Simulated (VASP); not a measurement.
# PtS2 (v_ha.b) in VASP: single point with PBEsol+D4

Aim: the single point of PtS2 (v_ha.b) with PBEsol+D4.

All numbers are computed with VASP 6.6.1; they aren't measurements. Logs are shortened: lines on timing, memory, paths and dates and some standing lists are left out, and cuts for length are marked.

**1. The cell of the first run**

The cell holds a slab with vacuum, 3 atoms: a = 3.462 Å, b = 3.462 Å, c = 24.280 Å, α = 90.00°, β = 90.00°, γ = 120.00°.

**2. Single point, PBEsol+D4**

Contents of INCAR:

```
PREC     = Accurate       # precision mode
ENCUT    = 400            # plane-wave cutoff, eV
EDIFF    = 1E-6           # SCF threshold, eV
ISMEAR   = 0              # smearing method
SIGMA    = 0.04           # smearing width, eV
LREAL    = False          # projectors in reciprocal space
LASPH    = True           # aspherical terms in the spheres
NELM     = 120            # most SCF steps
ALGO     = Normal         # electronic algorithm
ISIF     = 2              # what is computed and relaxed
LWAVE    = False          # write WAVECAR
LCHARG   = False          # write CHGCAR
LDIPOL   = True         
IDIPOL   = 3            
DIPOL    = 0.5 0.5 0.636
GGA      = PS             # functional
IVDW     = 13             # dispersion correction
NBANDS   = 18             # bands
GGA_COMPAT= False        
NELMDL   = -8
```

Contents of KPOINTS:

```
Automatic mesh
0
Gamma
  12 12 1
```

Contents of POSCAR:

```
PtS2
1.0
    3.4622446815      0.0000000000      0.0000000000
   -1.7311223407      2.9983918483      0.0000000000
    0.0000000000      0.0000000000     24.2800000000
S Pt
2 1
Direct
    0.3333333333      0.6666666667      0.5836350603
    0.0000000000      0.0000000000      0.6874125594
    0.6666666667      0.3333333333      0.6354688648
```

Potentials or basis: VASP PAW PBE potentials, release 64 (S, Pt).

Started as:

```
cat potpaw_PBE.64/S/POTCAR potpaw_PBE.64/Pt/POTCAR > POTCAR
mpirun -np 1 vasp_std > vasp.out
```

OUTCAR:

```text
PREC = Accurate
   ENCUT = 400
   EDIFF = 1E-6
   ISMEAR = 0
   LREAL = False
   LASPH = True
   NELM = 120
   ISIF = 2
   GGA = PS
   IVDW = 13
   NELMDL = -8

 ion  position               nearest neighbor table
   1  0.333  0.667  0.584-   3 2.36   3 2.36   3 2.36
   2  0.000  0.000  0.687-   3 2.36   3 2.36   3 2.36
   3  0.667  0.333  0.635-   1 2.36   1 2.36   1 2.36   2 2.36   2 2.36   2 2.36

  LATTYP: Found a hexagonal cell.
 ALAT       =     3.4622446815
 C/A-ratio  =     7.0127914788

  Lattice vectors:

 A1 = (   3.4622446815,   0.0000000000,   0.0000000000)
 A2 = (  -1.7311223407,   2.9983918483,   0.0000000000)
 A3 = (   0.0000000000,   0.0000000000,  24.2800000000)

Analysis of symmetry for initial positions (statically):
=====================================================================
 Subroutine PRICEL returns:
 Original cell was already a primitive cell.

 Routine SETGRP: Setting up the symmetry group for a
 hexagonal supercell.

 Subroutine GETGRP returns: Found  6 space group operations
 (whereof  6 operations were pure point group operations)
 out of a pool of 24 trial point group operations.

The static configuration has the point symmetry C_3v.

Analysis of symmetry for dynamics (positions and initial velocities):
=====================================================================
 Subroutine PRICEL returns:
 Original cell was already a primitive cell.

 Routine SETGRP: Setting up the symmetry group for a
 hexagonal supercell.

 Subroutine GETGRP returns: Found  6 space group operations
 (whereof  6 operations were pure point group operations)
 out of a pool of 24 trial point group operations.

The dynamic configuration has the point symmetry C_3v.

 Subroutine INISYM returns: Found  6 space group operations
 (whereof  6 operations are pure point group operations),
 and found     1 'primitive' translations

----------------------------------------------------------------------------------------

                                     Primitive cell

  volume of cell :     252.0547

  direct lattice vectors                    reciprocal lattice vectors
     3.462244682  0.000000000  0.000000000     0.288829962  0.166756056  0.000000000
    -1.731122341  2.998391848  0.000000000     0.000000000  0.333512113  0.000000000
     0.000000000  0.000000000 24.280000000     0.000000000  0.000000000  0.041186161

  length of vectors
     3.462244682  3.462244681 24.280000000     0.333512113  0.333512113  0.041186161

  position of ions in fractional coordinates (direct lattice)
     0.333333333  0.666666667  0.583635060
     0.000000000  0.000000000  0.687412559
     0.666666667  0.333333333  0.635468865

  ion indices of the primitive-cell ions
   primitive index   ion index
                 1           1
                 2           2
                 3           3

----------------------------------------------------------------------------------------

 KPOINTS: Automatic mesh

Automatic generation of k-mesh.
 Grid dimensions read from file:
 generate k-points for:   12   12    1

 Generating k-lattice:

  Cartesian coordinates                     Fractional coordinates (reciprocal lattice)
     0.024069164  0.013896338  0.000000000     0.083333333  0.000000000  0.000000000
     0.000000000  0.027792676  0.000000000     0.000000000  0.083333333  0.000000000
     0.000000000  0.000000000  0.041186161     0.000000000  0.000000000  1.000000000

  Length of vectors
     0.027792676  0.027792676  0.041186161

  Shift w.r.t. Gamma in fractional coordinates (k-lattice)
     0.000000000  0.000000000  0.000000000

 Subroutine IBZKPT returns following result:
 ===========================================

 Found     19 irreducible k-points:

 Following reciprocal coordinates:
            Coordinates               Weight
  0.000000  0.000000  0.000000      1.000000
  0.083333 -0.000000  0.000000      6.000000
  0.166667 -0.000000  0.000000      6.000000
  0.250000  0.000000  0.000000      6.000000
  0.333333 -0.000000  0.000000      6.000000
  0.416667 -0.000000  0.000000      6.000000
[... 11 lines left out ...]
  0.333333  0.250000  0.000000     12.000000
  0.333333  0.333333  0.000000      2.000000
   k-points           NKPTS =     19   k-points in BZ     NKDIM =     19   number of bands    NBANDS=     18
   number of dos      NEDOS =    301   number of ions     NIONS =      3
   total plane-waves  NPLWV =  92160
   dimension x,y,z NGX =    24 NGY =   24 NGZ =  160
   dimension x,y,z NGXF=    48 NGYF=   48 NGZF=  320
   ions per type =               2   1
   NGX,Y,Z   is equivalent  to a cutoff of  11.52, 11.52, 10.96 a.u.
   NGXF,Y,Z  is equivalent  to a cutoff of  23.05, 23.05, 21.91 a.u.
 SYSTEM =  unknown system
   PREC   = accura    normal or accurate (medium, high low for compatibility)
   ISTART =      0    job   : 0-new  1-cont  2-samecut
   ICHARG =      2    charge: 1-file 2-atom 10-const
   ISPIN  =      1    spin polarized calculation?
   LNONCOLLINEAR =      F non collinear calculations
   LSORBIT =      F    spin-orbit coupling
   LASPH  =      T    aspherical Exc in radial PAW
   ENCUT  =  400.0 eV  29.40 Ry    5.42 a.u.   5.65  5.65 39.59*2*pi/ulx,y,z
   NELM   =    120;   NELMIN=  2; NELMDL= -8     # of ELM steps
   EDIFF  = 0.1E-05   stopping-criterion for ELM
   LREAL  =      F    real-space projection
   EDIFFG = 0.1E-04   stopping-criterion for IOM
   NSW    =      0    number of steps for IOM
   IBRION =     -1    ionic relax: 0-MD 1-quasi-New 2-CG
   NFREE  =      0    steps in history (QN), initial steepest desc. (CG)
   ISIF   =      2    stress and relaxation
   ISYM   =      2    0-nonsym 1-usesym 2-fastsym
   POTIM  = 0.5000    time-step for ionic-motion
   TEBEG  =    0.0;   TEEND  =   0.0 temperature during run
   PSTRESS=    0.0 pullay stress
   NELECT =      22.0000    total number of electrons
   NUPDOWN=      -1.0000    fix difference up-down
   EMIN   =  10.00;   EMAX   =-10.00  energy-range for DOS
   EFERMI =   0.00;   METHOD = LEGACY
   ISMEAR =     0;   SIGMA  =   0.04  broadening in eV -4-tet -1-fermi 0-gaus
   EFERMI_NEDOS =   21; number of points for ismear=-14 and -15
   IALGO  =     38    algorithm
   IMIX   =      4    mixing-type and parameters
     AMIX     =   0.40;   BMIX     =  1.00
     AMIX_MAG =   1.60;   BMIX_MAG =  1.00
  volume/ion in A,a.u.               =      84.02       566.98
  Fermi-wavevector in a.u.,A,eV,Ry     =   0.726191  1.372302  7.175076  0.527353
  Thomas-Fermi vector in A             =   1.817102
   LORBIT       =      0    0 simple, 1 ext, 2 COOP (PROOUT), +10 PAW based schemes
   GGA     = PS    functional components
   LHFCALC =     F    Hartree Fock is set to
   AEXX    =    0.0000 exact exchange contribution
   IVDW    =    13    specifies the selected vdW correction
   LEPSILON=     F    determine dielectric tensor
   LRPA    =     F    only Hartree local field effects (RPA)
 non-spin polarized calculation
 Gauss-broadening in eV      SIGMA  =   0.04
  energy-cutoff  :      400.00
  volume of cell :      252.05
 maximum number of plane-waves:      4617
 NGX is ok and might be reduce to    24
   NGX = 11   NGY = 11   NGZ = 79

 dipolmoment           0.000000      0.000000     -0.000081 electrons x Angstroem

 number of electron      22.0000006 magnetization

 dipolmoment           0.000000      0.000000      0.000047 electrons x Angstroem

 Free energy of the ion-electron system (eV)
  ---------------------------------------------------
  ext. energy  EPLUGINS =         0.00000000
  ---------------------------------------------------
  free energy    TOTEN  =       -16.90703160 eV

  energy without entropy =      -16.90703160  energy(sigma->0) =      -16.90703160

 E-fermi :  -3.4989     XC(G=0):  -2.8189

 val. band max:       -3.6695650905   @ k =   0.0833   0.0833   0.0000
 cond. band min:      -1.8130363601   @ k =   0.2500   0.2500   0.0000
 fundamental gap:      1.8565287303
 Fermi energy:        -3.4988576715

 k-point     1 :       0.0000    0.0000    0.0000
  band No.  band energies     occupation
      1     -18.0136      2.00000
      2     -15.7090      2.00000
      3      -9.4264      2.00000
      4      -9.4264      2.00000
      5      -9.3158      2.00000
      6      -6.7322      2.00000
[... 10 lines left out ...]
     17       2.7156      0.00000
     18       3.3951      0.00000

 k-point     2 :       0.0833   -0.0000    0.0000
  band No.  band energies     occupation
      1     -17.9175      2.00000
      2     -15.7243      2.00000
      3      -9.4361      2.00000
      4      -9.3698      2.00000
      5      -9.2253      2.00000
      6      -6.8736      2.00000
[... 10 lines left out ...]
     17       2.9092      0.00000
     18       3.5327      0.00000

 k-point     3 :       0.1667   -0.0000    0.0000
  band No.  band energies     occupation
      1     -17.6407      2.00000
      2     -15.7670      2.00000
      3      -9.4366      2.00000
      4      -9.2218      2.00000
      5      -8.9635      2.00000
      6      -7.3427      2.00000
[... 10 lines left out ...]
     17       3.4171      0.00000
     18       3.7252      0.00000

 k-point     4 :       0.2500    0.0000    0.0000
  band No.  band energies     occupation
      1     -17.2220      2.00000
      2     -15.8239      2.00000
      3      -9.4028      2.00000
      4      -9.0507      2.00000
      5      -8.6097      2.00000
      6      -8.0311      2.00000
[... 270 lines left out ...]
      4      -9.1244      2.00000
      5      -8.4072      2.00000
      6      -7.6539      2.00000
[... 10 lines left out ...]
     17       5.7766      0.00000
     18       5.9132      0.00000

 k-point    18 :       0.3333    0.2500    0.0000
  band No.  band energies     occupation
      1     -15.9950      2.00000
      2     -15.8832      2.00000
      3      -9.6976      2.00000
      4      -9.1503      2.00000
      5      -8.5997      2.00000
      6      -7.4277      2.00000
[... 10 lines left out ...]
     17       5.9457      0.00000
     18       6.3485      0.00000

 k-point    19 :       0.3333    0.3333    0.0000
  band No.  band energies     occupation
      1     -15.9028      2.00000
      2     -15.8948      2.00000
      3      -9.2876      2.00000
      4      -9.1777      2.00000
      5      -9.1731      2.00000
      6      -7.3087      2.00000
[... 10 lines left out ...]
     17       5.8877      0.00000
     18       6.1692      0.00000

------------------------ aborting loop because EDIFF is reached ----------------------------------------

 vacuum level on the upper side and lower side of the slab       (xc-potential included)        -0.010        -0.011

  DFT-D4 for vdW energy calculation

  Edisp (eV):   -0.46514

  FORCE on cell =-STRESS in cart. coord.  units (eV):
  Direction    XX          YY          ZZ          XY          YZ          ZX
  --------------------------------------------------------------------------------------
  -------------------------------------------------------------------------------------
  Total       1.04170     1.04170    -0.12552     0.00000     0.00000    -0.00000
  in kB       6.62154     6.62154    -0.79786     0.00000     0.00000    -0.00000
  external pressure =        4.15 kB  Pullay stress =        0.00 kB

 VOLUME and BASIS-vectors are now :
 -----------------------------------------------------------------------------
  energy-cutoff  :      400.00
  volume of cell :      252.05
      direct lattice vectors                 reciprocal lattice vectors
     3.462244682  0.000000000  0.000000000     0.288829962  0.166756056  0.000000000
    -1.731122341  2.998391848  0.000000000     0.000000000  0.333512113  0.000000000
     0.000000000  0.000000000 24.280000000     0.000000000  0.000000000  0.041186161

 POSITION                                       TOTAL-FORCE (eV/Angst)
 -----------------------------------------------------------------------------------
     -0.00000      1.99893     14.17066        -0.000000      0.000000      0.034916
      0.00000      0.00000     16.69038         0.000000     -0.000000     -0.060114
      1.73112      0.99946     15.42918        -0.000000      0.000000      0.025198
 -----------------------------------------------------------------------------------
    total drift:                               -0.000000      0.000000      0.000532

  FREE ENERGIE OF THE ION-ELECTRON SYSTEM (eV)
  ---------------------------------------------------
  free  energy   TOTEN  =       -17.3721686546 eV

  energy  without entropy=      -17.3721686546  energy(sigma->0) =      -17.37216865

 vacuum level on the upper side and lower side of the slab         2.637         2.637
```

Wall time 2.1 min (1 thread of Intel Xeon 6975P-C, shared host); peak memory 0.29 GiB.

What came out:

| Quantity | Value |
| --- | --- |
| Free energy | -17.3722 eV |
| Largest force | 0.060 eV/Å |
| Band gap on the k mesh | 1.86 eV, indirect (least direct gap 2.05 eV) |
| Dispersion energy per atom | -0.155 eV |

Forces in eV/Å, atoms in the order of the input:
```
S    0.000  0.000  0.035
S    0.000  0.000 -0.060
Pt   0.000  0.000  0.025
```

Levels at points of the mesh, in eV from the valence-band top:
```
           k point  band 9  band 10  band 11  band 12  band 13  band 14
(0.00, 0.00, 0.00)   -0.86    -0.15    -0.15     3.39     3.39     5.52
(0.50, 0.00, 0.00)   -1.94    -1.70    -1.61     3.09     3.13     5.52
```

Caveat: the PAW data sets were made with another functional, which shifts forces and pressure a little; spin-orbit coupling is left out, which moves the levels of the heavy elements.
